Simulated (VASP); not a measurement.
Here is a VASP 6.6.1 calculation.

File INCAR:

```
  PREC = Accurate
  ENCUT = 600
  EDIFF = 1E-6
  ISMEAR = -1
  SIGMA = 0.1
  LREAL = False
  LASPH = True
  NELM = 100
  ALGO = Normal
  ISIF = 3
  LWAVE = False
  LCHARG = False
  GGA = PE
  IBRION = 2
  NSW = 60
  EDIFFG = -0.005
  PSTRESS = 1000.0
```

The input KPOINTS:

```
regular mesh
0
Gamma
  12 12 7
```

The input POSCAR:

```
ZnSe
1.0
    3.2931981127      0.0000000000      0.0000000000
   -1.6465990564      2.8519932253      0.0000000000
    0.0000000000      0.0000000000      5.1044570747
Zn Se
2 2
Direct
    0.0000000000      0.0000000000      0.0000000000
    0.0000000000      0.0000000000      0.5000000000
    0.3333333333      0.6666666667      0.2500000000
    0.6666666667      0.3333333333      0.7500000000
```

Potentials or basis: VASP PAW PBE potentials, release 64 (Zn, Se).

Launch:

```console
$ cat potpaw_PBE.64/Zn/POTCAR potpaw_PBE.64/Se/POTCAR > POTCAR
$ mpirun -np 1 vasp_std > vasp.out
```

**Question.** What does it give for the space group after relaxing (to 0.1 Å)?

**Answer.** P6_3/mmc (No. 194).

**Question.** Estimate the relaxed cell.

**Answer.** a = 3.190 Å, b = 3.190 Å, c = 5.506 Å, α = 90.00°, β = 90.00°, γ = 120.00°.

**Question.** Predict the relaxed volume.

**Answer.** 12.13 Å³/atom.

Final structure:
```yaml
crystal:
  lattice:
    - [3.18985, 0.00000, 0.00000]
    - [-1.59493, 2.76249, 0.00000]
    - [0.00000, 0.00000, 5.50597]
  atoms:
    - { symbol: Zn, position: [0.00000, 0.00000, 0.00000] }
    - { symbol: Zn, position: [0.00000, 0.00000, 0.50000] }
    - { symbol: Se, position: [0.33333, 0.66667, 0.25000] }
    - { symbol: Se, position: [0.66667, 0.33333, 0.75000] }
```

Caveat: the cell is relaxed towards a set pressure, so the run minimises the enthalpy, not the energy.

The PBE cell relaxation behind this (4 atoms in its input) took 5.6 min (wall time) on one MPI rank of Intel Xeon 6975P-C (Granite Rapids). The host was shared with other jobs, which can slow a run.
